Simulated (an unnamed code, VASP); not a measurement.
# NbSi2 in VASP and in the unnamed code

Contents of INCAR:

```
PREC     = Accurate       # precision mode
ENCUT    = 500            # plane-wave cutoff, eV
EDIFF    = 1E-6           # SCF threshold, eV
ISMEAR   = -1             # smearing method
SIGMA    = 0.1            # smearing width, eV
LREAL    = False          # projectors in reciprocal space
LASPH    = True           # aspherical terms in the spheres
NELM     = 120            # most SCF steps
ALGO     = Normal         # electronic algorithm
ISIF     = 2              # what is computed and relaxed
LWAVE    = False          # write WAVECAR
LCHARG   = False          # write CHGCAR
GGA      = PE             # functional
NBANDS   = 42             # bands
GGA_COMPAT= False
```

File KPOINTS:

```
regular mesh
0
Gamma
  8 8 5
```

File POSCAR:

```
NbSi2
1.0
    4.8230860000      0.0000000000      0.0000000000
   -2.4115430000      4.1769190000      0.0000000000
    0.0000000000      0.0000000000      6.6289770000
Si Nb
6 3
Direct
    0.1670000000      0.3340000000      0.0000000000
    0.8330000000      0.1670000000      0.6666700000
    0.6660000000      0.8330000000      0.3333300000
    0.8330000000      0.6660000000      0.0000000000
    0.1670000000      0.8330000000      0.6666700000
    0.3340000000      0.1670000000      0.3333300000
    0.5000000000      0.0000000000      0.0000000000
    0.5000000000      0.5000000000      0.6666700000
    0.0000000000      0.5000000000      0.3333300000
```

Input for the unnamed code:

```yaml
crystal:
  lattice:
    - [4.823086, 0.0, 0.0]
    - [-2.411543, 4.176919, 0.0]
    - [0.0, 0.0, 6.628977]
  atoms:
    - { symbol: Si, position: [0.167, 0.334, 0.0] }
    - { symbol: Si, position: [0.833, 0.167, 0.66667] }
    - { symbol: Si, position: [0.666, 0.833, 0.33333] }
    - { symbol: Si, position: [0.833, 0.666, 0.0] }
    - { symbol: Si, position: [0.167, 0.833, 0.66667] }
    - { symbol: Si, position: [0.334, 0.167, 0.33333] }
    - { symbol: Nb, position: [0.5, 0.0, 0.0] }
    - { symbol: Nb, position: [0.5, 0.5, 0.66667] }
    - { symbol: Nb, position: [0.0, 0.5, 0.33333] }
  symmetry: { tolerance: 0.0003 }
kpoints:
  mp_grid: { grid: [8, 8, 5], shift: [0, 0, 0] }
  band_path:
    path:
      - [0.0, 0.0, 0.0]
      - [0.5, 0.0, 0.0]
      - [0.33333333, 0.33333333, 0.0]
      - [0.0, 0.0, 0.0]
      - [0.0, 0.0, 0.5]
      - [0.5, 0.0, 0.5]
      - [0.33333333, 0.33333333, 0.5]
      - [0.0, 0.0, 0.5]
      - [0.5, 0.0, 0.5]
      - [0.5, 0.0, 0.0]
      - [0.33333333, 0.33333333, 0.5]
    npoints: 6
magnetization:
  spin_polarized: false
scf:
  occupations: { method: fermi_dirac }
  lower_state_search: "off"
  max_iter: 200
hamiltonian:
  pseudopotentials: { kind: paw }
  xc: pbe
basis:
  ecutwfc: 420
  fft_grid_basis: typed
output:
  forces: true
  stress: true
  eigenvalues: true
  bader: true
  populations: true
  elf: true
  write_potential: true
  volumetric_format: npy
  dos:
    e_range: [-12, 8]
    de: 0.05
    projected: { site_lists: { Nb: [Nb], Si: [Si] } }
checkpoint:
  read: saved_state
```

Alike in both runs: task single point; functional PBE; k mesh 8 × 8 × 5; no spin polarisation.

|  | VASP | unnamed code |
| --- | --- | --- |
| version | VASP 6.6.1 | unnamed code |
| potentials or method | VASP PAW PBE potentials, release 64 (Si, Nb_sv) | PAW plane waves |
| plane-wave cutoff (eV) | 500 | 420 |
| occupations | fermi-dirac, width 0.1 eV | fermi-dirac |
| valence electrons in the cell | 63 | 63 |

|  | VASP | unnamed code | unnamed code less VASP |
| --- | --- | --- | --- |
| pressure (GPa) | -1.0 | -0.7 | +0.24 |
| traceless stress, the component that is largest in VASP (GPa) | 0.73 | 0.76 | +0.024 |
| rms of the force components (eV/Å) | 0.318 | 0.319 | +0.0007 |

Atom by atom the forces differ by 0.001 eV/Å (rms over components). The unnamed code's warnings: structure snapped to symmetry.
